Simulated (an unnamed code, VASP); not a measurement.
## AlN in VASP and in the unnamed code

INCAR

```
ALGO     = Normal         # electronic algorithm
EDIFF    = 1E-6           # SCF threshold, eV
EDIFFG   = -0.005         # ionic threshold
ENCUT    = 600            # plane-wave cutoff, eV
GGA      = PS             # functional
IBRION   = 2              # ionic algorithm
ISIF     = 3              # what is computed and relaxed
ISMEAR   = -1             # smearing method
LASPH    = T              # aspherical terms in the spheres
LCHARG   = F              # write CHGCAR
LREAL    = F              # projectors in reciprocal space
LWAVE    = F              # write WAVECAR
NELM     = 60             # most SCF steps
NSW      = 60             # ionic steps
PREC     = Accurate       # precision mode
SIGMA    = 0.1            # smearing width, eV
```

File KPOINTS:

```
k-points
0
Gamma
  17 17 17
```

The input POSCAR:

```
AlN
1.0
    0.0000000000      2.1544346900      2.1544346900
    2.1544346900      0.0000000000      2.1544346900
    2.1544346900      2.1544346900      0.0000000000
Al N
1 1
Direct
    0.0000000000      0.0000000000      0.0000000000
    0.5000000000      0.5000000000      0.5000000000
```

Input for the unnamed code:

```yaml
crystal:
  lattice:
    - [0.0, 2.15443469, 2.15443469]
    - [2.15443469, 0.0, 2.15443469]
    - [2.15443469, 2.15443469, 0.0]
  atoms:
    - { symbol: Al, position: [0.0, 0.0, 0.0] }
    - { symbol: "N", position: [0.5, 0.5, 0.5] }
kpoints:
  mp_grid: { grid: [17, 17, 17] }
scf:
  occupations: { method: fermi_dirac, width: 0.1 }
hamiltonian:
  xc: pbesol
  pseudopotentials: { kind: paw }
output:
  forces: true
  stress: true
  write_density: true
  write_potential: true
  elf: true
  volumetric_format: npy
relax:
  f_tol: 0.005
  max_steps: 40
  cell: {}
```

Alike in both runs: task relaxation of cell and atoms; functional PBEsol; k mesh 17 × 17 × 17; occupations fermi-dirac, width 0.1 eV; no spin polarisation.

|  | VASP | unnamed code |
| --- | --- | --- |
| version | VASP 6.6.1 | unnamed code |
| potentials or method | VASP PAW PBE potentials, release 64 (Al, N) | PAW with the unnamed code's default frozen-core files, scalar-relativistic |
| plane-wave cutoff (eV) | 600 | 420 |
| valence electrons in the cell | 8 | 8 |

```tsv
	VASP	unnamed code	unnamed code less VASP
gap on the k mesh at the Fermi level, each at its own relaxed structure (eV)	4.61	4.60	-0.005
relaxed volume (Å³/atom)	8.27	8.27	+0.009
relaxed cell length with the largest relative difference (Å)	2.859	2.860	+0.0010
```

VASP's potentials were made for PBE, not for PBEsol.

Noted on VASP's run: the volume moved by over 15 %.

Cost of the runs:

- unnamed code: 10 s of wall time on 1 thread of an Intel Xeon Platinum 8488C (Sapphire Rapids), started by `dft run input.yaml --threads 1 --pin off --max-ram 2048MiB --backend cpu --events-out ev --progress --plain --runs-dir out`.

Each run was timed once on a shared host, so it is rough. The unnamed code's time covers its whole relaxation, of 8 steps. The unnamed code was a development build. These times show the scale of the cost.
